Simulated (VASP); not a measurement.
Runs of VASP 6.6.1 on Si. The structure is that of space group Fd-3m (No. 227), or close to it. The cells are those of the table. 

```tsv
task	cell	k mesh	smearing	gap on the mesh (eV)	pressure (GPa)	relaxed volume (Å³/atom)
relaxation of cell and atoms	relaxed from a = 3.840 Å, angles 60.0°, 2 atoms	10 × 10 × 10	gaussian 0.02 eV	0.45	0.0	19.71
single point	a = 3.840 Å, angles 60.0°, 2 atoms	6 × 6 × 6	gaussian 0.1 eV	0.60	(a)	-
relaxation of cell and atoms	relaxed from a = 3.820 Å, angles 60.0°, 2 atoms	12 × 12 × 12	gaussian 0.02 eV	0.44	0.0	19.71
single point	a = 3.820 Å, angles 60.0°, 2 atoms	10 × 10 × 10	gaussian 0.02 eV	0.45	0.0	-
```

Alike in all rows: level LDA; potentials or basis VASP PAW LDA potentials, release 64 (Si); no spin polarisation; cutoff (eV) 500.

Q: Estimate the missing entries.

A: (a) -1.4.

A k mesh can miss the band edges.

Time and hardware: 4 timed runs behind this (inputs of 2 atoms) needed 6.2 to 17 s of wall time each, on one MPI rank of Intel Xeon (Emerald Rapids) or Intel Xeon 8481C. The hosts were shared with other jobs.
